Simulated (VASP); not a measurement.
# Te2Mo: single point with PBE+D3(BJ)

The system is Te2Mo, a slab with vacuum.

```xyz
3
Lattice="3.4350 0.0000 0.0000 -1.7175 2.9748 0.0000 0.0000 0.0000 32.0000" Properties=species:S:1:pos:R:3 pbc="T T T"
Mo    0.0000    0.0000   16.0000
Te    0.0000    1.9832   17.6750
Te    0.0000    1.9832   14.3250
```

```yaml
Program: VASP 6.6.1
Task: single point
Functional: PBE
Dispersion: D3(BJ)
Potentials_or_basis: VASP PAW PBE potentials, release 64 (Mo_sv, Te)
Cutoff: 400 eV
k_mesh: 9 × 9 × 1
Occupations: gaussian, width 0.02 eV
Spin: no spin polarisation
Dipole_correction: yes
Further_INCAR_settings: ALGO = Normal; EDIFF = 1e-06; NBANDS = 20; NELMDL = -8
```

- Largest force: 2.957 eV/Å
- Band gap on the k mesh: 1.14 eV, direct
- Dispersion energy per atom: -0.431 eV

Forces in eV/Å, atoms in the order of the input:
```
Mo   0.000  0.000  0.000
Te   0.000  0.000  2.957
Te   0.000  0.000 -2.957
```

Levels at points of the mesh, in eV from the valence-band top:
```
           k point  band 10  band 11  band 12  band 13  band 14  band 15  band 16  band 17
(0.00, 0.00, 0.00)    -1.43    -1.03    -1.03    -0.26     3.73     3.73     4.25     4.25
```

Run time: 48 s on 1 thread of Intel(R) Xeon(R) 6975P-C (Granite Rapids), with other jobs on the host, peak memory 0.36 GiB.

Caveat: spin-orbit coupling is left out, which moves the levels of the heavy elements.
